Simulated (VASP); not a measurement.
# Zr2N (P4_2/mnm) in VASP: notebook

The runs below take Zr2N through relaxation of cell and atoms, relaxation of shape and atoms at fixed volume, with LDA.

Program: VASP 6.6.1. These are calculated values, not measurements. Logs are shortened: lines on timing, memory, paths and dates and some standing lists are left out, and cuts for length are marked.

## 1. The cell of the first run

It takes space group P4_2/mnm (No. 136, tetragonal). Conventional cell: a = 5.332 Å, b = 5.332 Å, c = 3.252 Å, α = 90.00°, β = 90.00°, γ = 90.00°. Zr (site symmetry m2m) has 3 N at 2.23 to 2.24 Å and 11 Zr at 3.08 to 3.25 Å within 3.3 Å. Within 3.0 Å of N (site symmetry mmm) lie 6 Zr at 2.23 to 2.24 Å.

## 2. Relaxation of cell and atoms, LDA

Contents of INCAR:

```
ALGO = Normal ; EDIFF = 1E-7
EDIFFG = -0.001 ; ENCUT = 600
IBRION = 2 ; ISIF = 3
ISMEAR = -1 ; LASPH = True
LCHARG = False ; LREAL = False
LWAVE = False ; NELM = 60
NSW = 80 ; PREC = Accurate
SIGMA = 0.15
```

Contents of KPOINTS:

```
k-points
0
Gamma
  8 8 12
```

Contents of POSCAR:

```
Zr2N
1.0
    5.3318589738      0.0000000000      0.0000000000
    0.0000000000      5.3318589738      0.0000000000
    0.0000000000      0.0000000000      3.2521810717
Zr N
4 2
Direct
    0.2960597127      0.2960597127      0.0000000000
    0.7039402873      0.7039402873      0.0000000000
    0.7960597127      0.2039402873      0.5000000000
    0.2039402873      0.7960597127      0.5000000000
    0.0000000000      0.0000000000      0.0000000000
    0.5000000000      0.5000000000      0.5000000000
```

Potentials or basis: VASP PAW LDA potentials, release 64 (Zr_sv, N).

On the command line:

```console
$ cat potpaw_LDA.64/Zr_sv/POTCAR potpaw_LDA.64/N/POTCAR > POTCAR
$ mpirun -np 1 vasp_std > vasp.out
```

OUTCAR:

```text
EDIFF = 1E-7
   EDIFFG = -0.001
   ENCUT = 600
   IBRION = 2
   ISIF = 3
   ISMEAR = -1
   LASPH = True
   LREAL = False
   NELM = 60
   NSW = 80
   PREC = Accurate

 ion  position               nearest neighbor table
   1  0.296  0.296  0.000-   5 2.23   6 2.24   6 2.24   2 3.08   4 3.16   3 3.16   4 3.16   3 3.16
                             4 3.16   4 3.16   3 3.16   3 3.16   2 3.83   2 3.83
   2  0.704  0.704  0.000-   5 2.23   6 2.24   6 2.24   1 3.08   4 3.16   3 3.16   4 3.16   3 3.16
                             3 3.16   3 3.16   4 3.16   4 3.16   1 3.83   1 3.83
   3  0.796  0.204  0.500-   6 2.23   5 2.24   5 2.24   4 3.08   1 3.16   1 3.16   2 3.16   2 3.16
                             2 3.16   2 3.16   1 3.16   1 3.16   4 3.83   4 3.83
   4  0.204  0.796  0.500-   6 2.23   5 2.24   5 2.24   3 3.08   1 3.16   1 3.16   2 3.16   2 3.16
                             1 3.16   1 3.16   2 3.16   2 3.16   3 3.83   3 3.83
   5  0.000  0.000  0.000-   1 2.23   2 2.23   3 2.24   4 2.24   3 2.24   4 2.24
   6  0.500  0.500  0.500-   3 2.23   4 2.23   1 2.24   2 2.24   1 2.24   2 2.24

  LATTYP: Found a simple tetragonal cell.
 ALAT       =     5.3318589738
 C/A-ratio  =     0.6099525677

  Lattice vectors:

 A1 = (   5.3318589738,   0.0000000000,   0.0000000000)
 A2 = (   0.0000000000,   5.3318589738,   0.0000000000)
 A3 = (   0.0000000000,   0.0000000000,   3.2521810717)

Analysis of symmetry for initial positions (statically):
=====================================================================
 Subroutine PRICEL returns:
 Original cell was already a primitive cell.

 Routine SETGRP: Setting up the symmetry group for a
 simple tetragonal supercell.

 Subroutine GETGRP returns: Found 16 space group operations
 (whereof  8 operations were pure point group operations)
 out of a pool of 16 trial point group operations.

The static configuration has the point symmetry D_2h.
 The point group associated with its full space group is D_4h.

Analysis of symmetry for dynamics (positions and initial velocities):
=====================================================================
 Subroutine PRICEL returns:
 Original cell was already a primitive cell.

 Routine SETGRP: Setting up the symmetry group for a
 simple tetragonal supercell.

 Subroutine GETGRP returns: Found 16 space group operations
 (whereof  8 operations were pure point group operations)
 out of a pool of 16 trial point group operations.

The dynamic configuration has the point symmetry D_2h.
 The point group associated with its full space group is D_4h.

 Subroutine INISYM returns: Found 16 space group operations
 (whereof  8 operations are pure point group operations),
 and found     1 'primitive' translations

----------------------------------------------------------------------------------------

                                     Primitive cell

  volume of cell :      92.4553

  direct lattice vectors                    reciprocal lattice vectors
     5.331858974  0.000000000  0.000000000     0.187551847  0.000000000  0.000000000
     0.000000000  5.331858974  0.000000000     0.000000000  0.187551847  0.000000000
     0.000000000  0.000000000  3.252181072     0.000000000  0.000000000  0.307485954

  length of vectors
     5.331858974  5.331858974  3.252181072     0.187551847  0.187551847  0.307485954

  position of ions in fractional coordinates (direct lattice)
     0.296059713  0.296059713  0.000000000
     0.703940287  0.703940287  0.000000000
     0.796059713  0.203940287  0.500000000
     0.203940287  0.796059713  0.500000000
     0.000000000  0.000000000  0.000000000
     0.500000000  0.500000000  0.500000000

  ion indices of the primitive-cell ions
   primitive index   ion index
                 1           1
                 2           2
                 3           3
                 4           4
                 5           5
                 6           6

----------------------------------------------------------------------------------------

 KPOINTS: k-points

Automatic generation of k-mesh.
 Grid dimensions read from file:
 generate k-points for:    8    8   12

 Generating k-lattice:

  Cartesian coordinates                     Fractional coordinates (reciprocal lattice)
     0.023443981  0.000000000  0.000000000     0.125000000  0.000000000  0.000000000
     0.000000000  0.023443981  0.000000000     0.000000000  0.125000000  0.000000000
     0.000000000  0.000000000  0.025623830     0.000000000  0.000000000  0.083333333

  Length of vectors
     0.023443981  0.023443981  0.025623830

  Shift w.r.t. Gamma in fractional coordinates (k-lattice)
     0.000000000  0.000000000  0.000000000

 Subroutine IBZKPT returns following result:
 ===========================================

 Found    105 irreducible k-points:

 Following reciprocal coordinates:
            Coordinates               Weight
  0.000000  0.000000  0.000000      1.000000
  0.125000  0.000000  0.000000      4.000000
  0.250000  0.000000  0.000000      4.000000
  0.375000  0.000000  0.000000      4.000000
  0.500000  0.000000  0.000000      2.000000
  0.125000  0.125000  0.000000      4.000000
[... 16 lines left out ...]
  0.375000  0.125000  0.083333     16.000000
  0.500000  0.125000  0.083333      8.000000
 [... further k-points ...]
   k-points           NKPTS =    105   k-points in BZ     NKDIM =    105   number of bands    NBANDS=     34
   number of dos      NEDOS =    301   number of ions     NIONS =      6
   total plane-waves  NPLWV =  64512
   dimension x,y,z NGX =    48 NGY =   48 NGZ =   28
   dimension x,y,z NGXF=    96 NGYF=   96 NGZF=   56
   ions per type =               4   2
   NGX,Y,Z   is equivalent  to a cutoff of  14.97, 14.97, 14.31 a.u.
   NGXF,Y,Z  is equivalent  to a cutoff of  29.93, 29.93, 28.63 a.u.
 SYSTEM =  unknown system
   PREC   = accura    normal or accurate (medium, high low for compatibility)
   ISTART =      0    job   : 0-new  1-cont  2-samecut
   ICHARG =      2    charge: 1-file 2-atom 10-const
   ISPIN  =      1    spin polarized calculation?
   LNONCOLLINEAR =      F non collinear calculations
   LSORBIT =      F    spin-orbit coupling
   LASPH  =      T    aspherical Exc in radial PAW
   ENCUT  =  600.0 eV  44.10 Ry    6.64 a.u.  10.65 10.65  6.50*2*pi/ulx,y,z
   NELM   =     60;   NELMIN=  2; NELMDL= -5     # of ELM steps
   EDIFF  = 0.1E-06   stopping-criterion for ELM
   LREAL  =      F    real-space projection
   EDIFFG = -.1E-02   stopping-criterion for IOM
   NSW    =     80    number of steps for IOM
   IBRION =      2    ionic relax: 0-MD 1-quasi-New 2-CG
   NFREE  =      1    steps in history (QN), initial steepest desc. (CG)
   ISIF   =      3    stress and relaxation
   ISYM   =      2    0-nonsym 1-usesym 2-fastsym
   POTIM  = 0.5000    time-step for ionic-motion
   TEBEG  =    0.0;   TEEND  =   0.0 temperature during run
   PSTRESS=    0.0 pullay stress
   NELECT =      58.0000    total number of electrons
   NUPDOWN=      -1.0000    fix difference up-down
   EMIN   =  10.00;   EMAX   =-10.00  energy-range for DOS
   EFERMI =   0.00;   METHOD = LEGACY
   ISMEAR =    -1;   SIGMA  =   0.15  broadening in eV -4-tet -1-fermi 0-gaus
   EFERMI_NEDOS =   21; number of points for ismear=-14 and -15
   IALGO  =     38    algorithm
   IMIX   =      4    mixing-type and parameters
     AMIX     =   0.40;   BMIX     =  1.00
     AMIX_MAG =   1.60;   BMIX_MAG =  1.00
  volume/ion in A,a.u.               =      15.41       103.99
  Fermi-wavevector in a.u.,A,eV,Ry     =   1.401437  2.648331 26.722180  1.964025
  Thomas-Fermi vector in A             =   2.524298
   LORBIT       =      0    0 simple, 1 ext, 2 COOP (PROOUT), +10 PAW based schemes
   GGA     = CA    functional components
   LHFCALC =     F    Hartree Fock is set to
   AEXX    =    0.0000 exact exchange contribution
   IVDW    =     0    specifies the selected vdW correction
   LEPSILON=     F    determine dielectric tensor
   LRPA    =     F    only Hartree local field effects (RPA)
 conjugate gradient relaxation of ions
 non-spin polarized calculation
  energy-cutoff  :      600.00
  volume of cell :       92.46
 maximum number of plane-waves:      3125
 NGX is ok and might be reduce to    48

--------------------------------------- Ionic step        1  -------------------------------------------

 number of electron      57.9999999 magnetization

 Free energy of the ion-electron system (eV)
  ---------------------------------------------------
  ext. energy  EPLUGINS =         0.00000000
  ---------------------------------------------------
  free energy    TOTEN  =       -64.03718588 eV

  energy without entropy =      -63.80608564  energy(sigma->0) =      -63.92163576

------------------------ aborting loop because EDIFF is reached ----------------------------------------

  FORCE on cell =-STRESS in cart. coord.  units (eV):
  Direction    XX          YY          ZZ          XY          YZ          ZX
  --------------------------------------------------------------------------------------
  -------------------------------------------------------------------------------------
  Total        0.2828937      0.2828937      0.2574767      0.0000000      0.0000000      0.0000000
  in kB        4.9023226      4.9023226      4.4618651      0.0000000      0.0000000      0.0000000
  external PRESSURE =       4.7555034 kB  Pullay stress =       0.0000000 kB
[... 27 lines left out ...]
--------------------------------------- Ionic step        2  -------------------------------------------

 number of electron      57.9999999 magnetization

 E-fermi :   9.9857     XC(G=0): -12.1222

 val. band max:        9.9745869997   @ k =   0.3750   0.2500   0.3333
 cond. band min:       9.9924079609   @ k =   0.5000   0.3750   0.1667
 fundamental gap:      0.0178209612
 Fermi energy:         9.9857294248

 k-point     1 :       0.0000    0.0000    0.0000
  band No.  band energies     occupation
      1     -38.3567      2.00000
      2     -38.1883      2.00000
      3     -38.1883      2.00000
      4     -38.1169      2.00000
      5     -17.5518      2.00000
      6     -16.8788      2.00000
[... 952 lines left out ...]
  FREE ENERGIE OF THE ION-ELECTRON SYSTEM (eV)
  ---------------------------------------------------
  free  energy   TOTEN  =       -64.0376077915 eV

  energy  without entropy=      -63.8060356208  energy(sigma->0) =      -63.92182171

[... ionic steps 4 to 13 ...]

--------------------------------------- Ionic step       14  -------------------------------------------

 number of electron      57.9999999 magnetization

------------------------ aborting loop because EDIFF is reached ----------------------------------------
[... 75 lines left out ...]
--------------------------------------- Ionic step       16  -------------------------------------------

 number of electron      57.9999999 magnetization

 Free energy of the ion-electron system (eV)
  ---------------------------------------------------
  ext. energy  EPLUGINS =         0.00000000
  ---------------------------------------------------
  free energy    TOTEN  =       -64.03769687 eV

  energy without entropy =      -63.80571229  energy(sigma->0) =      -63.92170458

 E-fermi :  10.0389     XC(G=0): -12.1438

 val. band max:       10.0273866971   @ k =   0.3750   0.2500   0.3333
 cond. band min:      10.0450809316   @ k =   0.5000   0.3750   0.1667
 fundamental gap:      0.0176942345
 Fermi energy:        10.0389389463

 k-point     1 :       0.0000    0.0000    0.0000
  band No.  band energies     occupation
      1     -38.2928      2.00000
      2     -38.1212      2.00000
      3     -38.1212      2.00000
      4     -38.0483      2.00000
      5     -17.5049      2.00000
      6     -16.8208      2.00000
[... 912 lines left out ...]
  FREE ENERGIE OF THE ION-ELECTRON SYSTEM (eV)
  ---------------------------------------------------
  free  energy   TOTEN  =       -64.0376968703 eV

  energy  without entropy=      -63.8057122942  energy(sigma->0) =      -63.92170458

 reached required accuracy - stopping structural energy minimisation
```

Run time: 50 min. Hardware: 1 thread of Intel Xeon Platinum 8488C (Sapphire Rapids), shared host; peak memory 0.42 GiB.

What came out:

| Property | Result |
| --- | --- |
| Free energy | -64.0377 eV |
| Relaxed volume | 15.44 Å³/atom |
| Relaxed cell | a = 5.336 Å, b = 5.336 Å, c = 3.254 Å, α = 90.00°, β = 90.00°, γ = 90.00° |
| Space group after relaxing (to 0.1 Å) | P4_2/mnm (No. 136) |
| Energy gained by relaxing | 0.1 meV/atom |
| Ionic steps | 16 |
| Pressure after relaxing | 0.0 GPa |
| Band gap on the k mesh | zero (bands 29 and 30 overlap by 2.62 eV) |

The path:
```tsv
step	energy change (eV)	largest force (eV/Å)	pressure (GPa)	volume (Å³)
1	0.0000	0.0429	0.48	92.46
2	0.0006	0.0037	-0.87	93.07
3	-0.0004	0.0243	-0.06	92.69
4	-0.0005	0.0075	-0.02	92.67
5	-0.0005	0.0003	-0.02	92.66
6	-0.0005	0.0001	-0.01	92.66
7	-0.0005	0.0001	0.03	92.64
8	-0.0005	0.0001	0.02	92.64
9	-0.0005	0.0000	0.02	92.65
10	-0.0005	0.0001	0.01	92.65
11	-0.0005	0.0001	0.01	92.65
12	-0.0005	0.0001	0.01	92.65
13	-0.0005	0.0001	0.01	92.65
14	-0.0005	0.0001	0.01	92.65
15	-0.0005	0.0000	0.01	92.65
16	-0.0005	0.0002	0.00	92.66
```

Final structure:
```yaml
crystal:
  lattice:
    - [5.33586, 0.00000, 0.00000]
    - [0.00000, 5.33586, 0.00000]
    - [0.00000, 0.00000, 3.25442]
  atoms:
    - { symbol: Zr, position: [0.29573, 0.29573, 0.00000] }
    - { symbol: Zr, position: [0.70427, 0.70427, 0.00000] }
    - { symbol: Zr, position: [0.79573, 0.20427, 0.50000] }
    - { symbol: Zr, position: [0.20427, 0.79573, 0.50000] }
    - { symbol: N, position: [0.00000, 0.00000, 0.00000] }
    - { symbol: N, position: [0.50000, 0.50000, 0.50000] }
```

## 3. Relaxation of shape and atoms at fixed volume, LDA (15.71 Å³/atom)

This run uses another cell than the first one, of 15.71 Å³/atom.

Contents of INCAR:

```
PREC = Accurate ; ENCUT = 600
EDIFF = 1E-6 ; ISMEAR = -1
SIGMA = 0.15 ; LREAL = F
LASPH = T ; NELM = 100
ALGO = Normal ; ISIF = 4
LWAVE = F ; LCHARG = F
GGA = CA ; IBRION = 2
NSW = 80 ; EDIFFG = -0.001
```

Contents of KPOINTS:

```
Automatic mesh
0
Gamma
  8 8 12
```

Contents of POSCAR:

```
Zr2N
1.0
    5.3672351047      0.0000000000      0.0000000000
    0.0000000000      5.3672351047      0.0000000000
    0.0000000000      0.0000000000      3.2730382704
Zr N
4 2
Direct
    0.2957569113      0.2957569113      0.0000000000
    0.7042430887      0.7042430887      0.0000000000
    0.7957569113      0.2042430887      0.5000000000
    0.2042430887      0.7957569113      0.5000000000
    0.0000000000      0.0000000000      0.0000000000
    0.5000000000      0.5000000000      0.5000000000
```

Potentials or basis: VASP PAW LDA potentials, release 64 (Zr_sv, N).

On the command line:

```console
$ cat potpaw_LDA.64/Zr_sv/POTCAR potpaw_LDA.64/N/POTCAR > POTCAR
$ mpirun -np 1 vasp_std > vasp.out
```

Run time: 16 min. Hardware: 1 thread of Intel Xeon Platinum 8488C (Sapphire Rapids), shared host; peak memory 0.43 GiB.

The run converged. Its results:

| Quantity | Value |
| --- | --- |
| Free energy | -64.0222 eV |
| Energy gained by relaxing | 0.0 meV/atom |
| Ionic steps | 10 |
| Pressure after relaxing | -3.3 GPa |
| Band gap on the k mesh | zero (bands 29 and 30 overlap by 2.58 eV) |

Step by step:
| step | energy change (eV) | largest force (eV/Å) | pressure (GPa) | volume (Å³) |
| --- | --- | --- | --- | --- |
| 1 | 0.0000 | 0.0355 | -3.33 | 94.29 |
| 2 | -0.0002 | 0.0129 | -3.31 | 94.29 |
| 3 | -0.0002 | 0.0021 | -3.30 | 94.29 |
| 4 | -0.0002 | 0.0003 | -3.30 | 94.29 |
| 5 | -0.0002 | 0.0001 | -3.30 | 94.29 |
| 6 | -0.0002 | 0.0001 | -3.30 | 94.29 |
| 7 | -0.0002 | 0.0007 | -3.30 | 94.29 |
| 8 | -0.0002 | 0.0006 | -3.30 | 94.29 |
| 9 | -0.0002 | 0.0004 | -3.30 | 94.29 |
| 10 | -0.0002 | 0.0000 | -3.30 | 94.29 |

Final structure:
```cif
data_structure
_symmetry_space_group_name_H-M 'P 1'
_symmetry_Int_Tables_number 1
_cell_length_a 5.3684
_cell_length_b 5.3684
_cell_length_c 3.2716
_cell_angle_alpha 90.000
_cell_angle_beta 90.000
_cell_angle_gamma 90.000
_cell_volume 94.29
loop_
_atom_site_label
_atom_site_type_symbol
_atom_site_fract_x
_atom_site_fract_y
_atom_site_fract_z
_atom_site_occupancy
Zr1 Zr 0.29610 0.29610 0.00000 1
Zr2 Zr 0.70390 0.70390 0.00000 1
Zr3 Zr 0.79610 0.20390 0.50000 1
Zr4 Zr 0.20390 0.79610 0.50000 1
N1 N 0.00000 0.00000 0.00000 1
N2 N 0.50000 0.50000 0.50000 1
```

Levels at points of the mesh, in eV from the Fermi level:
```tsv
k point	band 28	band 29	band 30	band 31	band 32	band 33
(0.00, 0.00, 0.00)	0.50	0.71	1.00	1.00	1.26	1.35
(0.50, 0.00, 0.00)	-1.01	1.43	1.43	1.48	1.48	1.71
(0.50, 0.50, 0.00)	-1.13	0.91	0.91	1.31	1.31	1.59
(0.00, 0.00, 0.50)	-1.16	-1.15	-1.15	1.90	1.90	3.08
(0.50, 0.00, 0.50)	-0.87	-0.78	-0.78	1.50	1.50	3.36
(0.50, 0.50, 0.50)	-0.99	-0.23	-0.23	1.15	1.15	2.67
```
